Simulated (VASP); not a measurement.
# ZnCd2O3 (P3m1) in VASP: single point with PBE

Aim: the single point of ZnCd2O3 with PBE.

All numbers are computed with VASP 6.6.1; they aren't measurements. Logs are shortened: lines on timing, memory, paths and dates and some standing lists are left out, and cuts for length are marked.

## 1. The cell of the first run

The structure is trigonal, space group P3m1 (No. 156). The conventional cell has a = 3.483 Å, b = 3.483 Å, c = 8.722 Å, α = 90.00°, β = 90.00°, γ = 120.00°. Within 2.6 Å of Zn (site symmetry 3m) lie 4 O at 1.96 to 2.09 Å. Within 2.9 Å of Cd (site symmetry 3m) lie 4 O at 2.20 to 2.22 Å. Cd (site symmetry 3m) has 4 O at 2.19 to 2.20 Å within 2.9 Å. O (site symmetry 3m) has 4 Cd at 2.20 Å within 2.9 Å. O (site symmetry 3m) has 1 Zn at 1.96 Å and 3 Cd at 2.19 Å within 2.6 Å. Within 2.8 Å of O (site symmetry 3m) lie 3 Zn at 2.09 Å and 1 Cd at 2.22 Å.

## 2. Single point, PBE, collinear spin, ferromagnetic start

Contents of INCAR:

```
  PREC = Accurate
  ENCUT = 700
  EDIFF = 1E-6
  ISMEAR = 0
  SIGMA = 0.1
  LREAL = F
  LASPH = T
  NELM = 200
  ALGO = Normal
  ISIF = 2
  LWAVE = F
  LCHARG = F
  ISPIN = 2
  MAGMOM = 0 0 0 1 1 1
  LORBIT = 11
  GGA = PE
  NBANDS = 48
  GGA_COMPAT = F
```

Contents of KPOINTS:

```
Automatic mesh
0
Gamma
  6 6 2
```

Contents of POSCAR:

```
ZnCd2O3
1.0
    3.4834302000      0.0000000000      0.0000000000
   -1.7417151000      3.0167391000      0.0000000000
    0.0000000000      0.0000000000      8.7221184000
Zn Cd O
1 2 3
Direct
    0.0000000000      0.0000000000      0.3345850000
    0.3333333000      0.6666667000      0.0142190000
    0.6666667000      0.3333333000      0.6600750000
    0.6666667000      0.3333333000      0.9123020000
    0.0000000000      0.0000000000      0.5596900000
    0.3333333000      0.6666667000      0.2691290000
```

Potentials or basis: VASP PAW PBE potentials, release 64 (Zn, Cd_sv_GW, O).

The run is started by

```console
$ cat potpaw_PBE.64/Zn/POTCAR potpaw_PBE.64/Cd_sv_GW/POTCAR potpaw_PBE.64/O/POTCAR > POTCAR
$ mpirun -np 1 vasp_std > vasp.out
```

OUTCAR:

```text
PREC = Accurate
   ENCUT = 700
   EDIFF = 1E-6
   ISMEAR = 0
   LREAL = F
   LASPH = T
   NELM = 200
   ISIF = 2
   ISPIN = 2
   LORBIT = 11
   GGA = PE

 ion  position               nearest neighbor table
   1  0.000  0.000  0.335-   5 1.96   6 2.09   6 2.09   6 2.09
   2  0.333  0.667  0.014-   4 2.20   4 2.20   4 2.20   6 2.22
   3  0.667  0.333  0.660-   5 2.19   5 2.19   5 2.19   4 2.20
   4  0.667  0.333  0.912-   2 2.20   2 2.20   2 2.20   3 2.20
   5  0.000  0.000  0.560-   1 1.96   3 2.19   3 2.19   3 2.19
   6  0.333  0.667  0.269-   1 2.09   1 2.09   1 2.09   2 2.22

  LATTYP: Found a hexagonal cell.
 ALAT       =     3.4834302000
 C/A-ratio  =     2.5038878058

  Lattice vectors:

 A1 = (   3.4834302000,   0.0000000000,   0.0000000000)
 A2 = (  -1.7417151000,   3.0167391000,   0.0000000000)
 A3 = (   0.0000000000,   0.0000000000,   8.7221184000)

Analysis of symmetry for initial positions (statically):
=====================================================================
 Subroutine PRICEL returns:
 Original cell was already a primitive cell.

 Routine SETGRP: Setting up the symmetry group for a
 hexagonal supercell.

 Subroutine GETGRP returns: Found  6 space group operations
 (whereof  6 operations were pure point group operations)
 out of a pool of 24 trial point group operations.

The static configuration has the point symmetry C_3v.

Analysis of symmetry for dynamics (positions and initial velocities):
=====================================================================
 Subroutine PRICEL returns:
 Original cell was already a primitive cell.

 Routine SETGRP: Setting up the symmetry group for a
 hexagonal supercell.

 Subroutine GETGRP returns: Found  6 space group operations
 (whereof  6 operations were pure point group operations)
 out of a pool of 24 trial point group operations.

The dynamic configuration has the point symmetry C_3v.

Analysis of structural, dynamic, and magnetic symmetry:
=====================================================================
 Subroutine PRICEL returns:
 Original cell was already a primitive cell.

 Routine SETGRP: Setting up the symmetry group for a
 hexagonal supercell.

 Subroutine GETGRP returns: Found  6 space group operations
 (whereof  6 operations were pure point group operations)
 out of a pool of 24 trial point group operations.

The overall configuration has the point symmetry C_3v.

 Subroutine INISYM returns: Found  6 space group operations
 (whereof  6 operations are pure point group operations),
 and found     1 'primitive' translations

----------------------------------------------------------------------------------------

                                     Primitive cell

  volume of cell :      91.6573

  direct lattice vectors                    reciprocal lattice vectors
     3.483430200  0.000000000  0.000000000     0.287073357  0.165741877  0.000000000
    -1.741715100  3.016739100  0.000000000     0.000000000  0.331483753  0.000000000
     0.000000000  0.000000000  8.722118400     0.000000000  0.000000000  0.114651046

  length of vectors
     3.483430200  3.483430247  8.722118400     0.331483758  0.331483753  0.114651046

  position of ions in fractional coordinates (direct lattice)
     0.000000000  0.000000000  0.334585000
     0.333333300  0.666666700  0.014219000
     0.666666700  0.333333300  0.660075000
     0.666666700  0.333333300  0.912302000
     0.000000000  0.000000000  0.559690000
     0.333333300  0.666666700  0.269129000

  ion indices of the primitive-cell ions
   primitive index   ion index
                 1           1
                 2           2
                 3           3
                 4           4
                 5           5
                 6           6

[... 34 lines left out ...]
  0.333333  0.333333  0.000000      2.000000
  0.000000  0.000000  0.500000      1.000000
  0.166667  0.000000  0.500000      6.000000
  0.333333  0.000000  0.500000      6.000000
  0.500000  0.000000  0.500000      3.000000
  0.166667  0.166667  0.500000      6.000000
  0.333333  0.166667  0.500000     12.000000
  0.333333  0.333333  0.500000      2.000000
   k-points           NKPTS =     14   k-points in BZ     NKDIM =     14   number of bands    NBANDS=     48
   number of dos      NEDOS =    301   number of ions     NIONS =      6
   total plane-waves  NPLWV =  72000
   dimension x,y,z NGX =    30 NGY =   30 NGZ =   80
   dimension x,y,z NGXF=    60 NGYF=   60 NGZF=  160
   ions per type =               1   2   3
   NGX,Y,Z   is equivalent  to a cutoff of  14.32, 14.32, 15.25 a.u.
   NGXF,Y,Z  is equivalent  to a cutoff of  28.63, 28.63, 30.50 a.u.
 SYSTEM =  unknown system
   PREC   = accura    normal or accurate (medium, high low for compatibility)
   ISTART =      0    job   : 0-new  1-cont  2-samecut
   ICHARG =      2    charge: 1-file 2-atom 10-const
   ISPIN  =      2    spin polarized calculation?
   LNONCOLLINEAR =      F non collinear calculations
   LSORBIT =      F    spin-orbit coupling
   LASPH  =      T    aspherical Exc in radial PAW
   ENCUT  =  700.0 eV  51.45 Ry    7.17 a.u.   7.51  7.51 18.82*2*pi/ulx,y,z
   NELM   =    200;   NELMIN=  2; NELMDL= -5     # of ELM steps
   EDIFF  = 0.1E-05   stopping-criterion for ELM
   LREAL  =      F    real-space projection
   EDIFFG = 0.1E-04   stopping-criterion for IOM
   NSW    =      0    number of steps for IOM
   IBRION =     -1    ionic relax: 0-MD 1-quasi-New 2-CG
   NFREE  =      0    steps in history (QN), initial steepest desc. (CG)
   ISIF   =      2    stress and relaxation
   ISYM   =      2    0-nonsym 1-usesym 2-fastsym
   POTIM  = 0.5000    time-step for ionic-motion
   TEBEG  =    0.0;   TEEND  =   0.0 temperature during run
   PSTRESS=    0.0 pullay stress
   NELECT =      70.0000    total number of electrons
   NUPDOWN=      -1.0000    fix difference up-down
   EMIN   =  10.00;   EMAX   =-10.00  energy-range for DOS
   EFERMI =   0.00;   METHOD = LEGACY
   ISMEAR =     0;   SIGMA  =   0.10  broadening in eV -4-tet -1-fermi 0-gaus
   EFERMI_NEDOS =   21; number of points for ismear=-14 and -15
   IALGO  =     38    algorithm
   IMIX   =      4    mixing-type and parameters
     AMIX     =   0.40;   BMIX     =  1.00
     AMIX_MAG =   1.60;   BMIX_MAG =  1.00
  volume/ion in A,a.u.               =      15.28       103.09
  Fermi-wavevector in a.u.,A,eV,Ry     =   1.496414  2.827813 30.466931  2.239256
  Thomas-Fermi vector in A             =   2.608434
   LORBIT       =     11    0 simple, 1 ext, 2 COOP (PROOUT), +10 PAW based schemes
   GGA     = PE    functional components
   LHFCALC =     F    Hartree Fock is set to
   AEXX    =    0.0000 exact exchange contribution
   IVDW    =     0    specifies the selected vdW correction
   LEPSILON=     F    determine dielectric tensor
   LRPA    =     F    only Hartree local field effects (RPA)
 spin polarized calculation
 Gauss-broadening in eV      SIGMA  =   0.10
  energy-cutoff  :      700.00
  volume of cell :       91.66
 maximum number of plane-waves:      3886
   NGX = 15   NGY = 15   NGZ = 37

 number of electron      69.9999989 magnetization      -0.0280955

 number of electron      69.9999989 magnetization       0.0000258

 Free energy of the ion-electron system (eV)
  ---------------------------------------------------
  ext. energy  EPLUGINS =         0.00000000
  ---------------------------------------------------
  free energy    TOTEN  =       -24.28514829 eV

  energy without entropy =      -24.28256072  energy(sigma->0) =      -24.28385450

 E-fermi :   2.0788     XC(G=0): -10.3595

 val. band max:        2.0514042615   @ k =   0.0000   0.0000   0.0000
 cond. band min:       3.3714601760   @ k =   0.0000   0.0000   0.5000
 fundamental gap:      1.3200559145
 Fermi energy:         2.0787712256

 spin component 1

 k-point     1 :       0.0000    0.0000    0.0000
  band No.  band energies     occupation
      1     -98.2469      1.00000
      2     -98.1317      1.00000
      3     -59.3366      1.00000
      4     -59.3366      1.00000
      5     -59.3069      1.00000
      6     -59.2212      1.00000
[... 689 lines left out ...]
     46      13.2884      0.00000
     47      14.0285      0.00000
 Fermi energy:         2.0787712256

 spin component 2

 k-point     1 :       0.0000    0.0000    0.0000
  band No.  band energies     occupation
      1     -98.2469      1.00000
      2     -98.1317      1.00000
      3     -59.3366      1.00000
      4     -59.3366      1.00000
      5     -59.3068      1.00000
      6     -59.2212      1.00000
[... 689 lines left out ...]
     46      13.2886      0.00000
     47      14.0286      0.00000
 [bands above 47 left out]

------------------------ aborting loop because EDIFF is reached ----------------------------------------

  FORCE on cell =-STRESS in cart. coord.  units (eV):
  Direction    XX          YY          ZZ          XY          YZ          ZX
  --------------------------------------------------------------------------------------
  -------------------------------------------------------------------------------------
  Total        0.0654123      0.0654123      0.1532734      0.0000000      0.0000000      0.0000000
  in kB        1.1434138      1.1434138      2.6792330      0.0000000      0.0000000      0.0000000
  external PRESSURE =       1.6553535 kB  Pullay stress =       0.0000000 kB

 VOLUME and BASIS-vectors are now :
 -----------------------------------------------------------------------------
  energy-cutoff  :      700.00
  volume of cell :       91.66
      direct lattice vectors                 reciprocal lattice vectors
     3.483430200  0.000000000  0.000000000     0.287073357  0.165741877  0.000000000
    -1.741715100  3.016739100  0.000000000     0.000000000  0.331483753  0.000000000
     0.000000000  0.000000000  8.722118400     0.000000000  0.000000000  0.114651046

 POSITION                                       TOTAL-FORCE (eV/Angst)
 -----------------------------------------------------------------------------------
      0.00000      0.00000      2.91829         0.000000      0.000000     -0.045399
     -0.00000      2.01116      0.12402        -0.000000     -0.000000     -0.002735
      1.74172      1.00558      5.75725         0.000000     -0.000000      0.009717
      1.74172      1.00558      7.95721         0.000000     -0.000000     -0.005981
      0.00000      0.00000      4.88168         0.000000      0.000000      0.063021
     -0.00000      2.01116      2.34738         0.000000      0.000000     -0.018623
 -----------------------------------------------------------------------------------
    total drift:                                0.000005     -0.000005     -0.004704

  FREE ENERGIE OF THE ION-ELECTRON SYSTEM (eV)
  ---------------------------------------------------
  free  energy   TOTEN  =       -24.2851482893 eV

  energy  without entropy=      -24.2825607154  energy(sigma->0) =      -24.28385450

 total charge

# of ion       s       p       d       f       tot
--------------------------------------------------
    1        0.434   0.393   9.865   0.000  10.692
    2        2.229   6.190   9.235   0.013  17.667
    3        2.225   6.190   9.237   0.014  17.666
    4        1.559   3.375   0.000   0.000   4.934
    5        1.555   3.403   0.000   0.000   4.958
    6        1.554   3.363   0.000   0.000   4.917
--------------------------------------------------
tot          9.556  22.914  28.337   0.027  60.834

 magnetization (x)

# of ion       s       p       d       f       tot
--------------------------------------------------
    1        0.000  -0.000  -0.000   0.000  -0.000
    2        0.000   0.000  -0.000  -0.000  -0.000
    3        0.000   0.000  -0.000  -0.000  -0.000
    4       -0.000  -0.000   0.000   0.000  -0.000
    5       -0.000  -0.000   0.000   0.000  -0.000
    6       -0.000  -0.000   0.000   0.000  -0.000
--------------------------------------------------
tot          0.000  -0.000  -0.000  -0.000  -0.000
```

It took 4.4 min on 1 thread of AMD EPYC 7R13 (Zen 3), shared host; peak memory 0.37 GiB.

Results:

```
Free energy                                           : -24.2851 eV
Pressure                                              : 0.2 GPa
Largest force                                         : 0.063 eV/Å
Band gap on the k mesh                                : zero (filled and empty bands touch)
Net moment                                            : 0.00 μB per cell
Valence electrons inside the program's atomic spheres : Zn 10.69; Cd 17.67; O 4.93, 4.96, 4.92
```

Forces in eV/Å, atoms in the order of the input:
```
Zn   0.000  0.000 -0.045
Cd   0.000  0.000 -0.003
Cd   0.000  0.000  0.010
O    0.000  0.000 -0.006
O    0.000  0.000  0.063
O    0.000  0.000 -0.019
```

Caveat: the k points lie up to 0.36 Å⁻¹ apart; semilocal functionals underestimate gaps, and a narrow one can read as zero.

The gap in the log of VASP goes by the Fermi energy; the results here count the filled bands.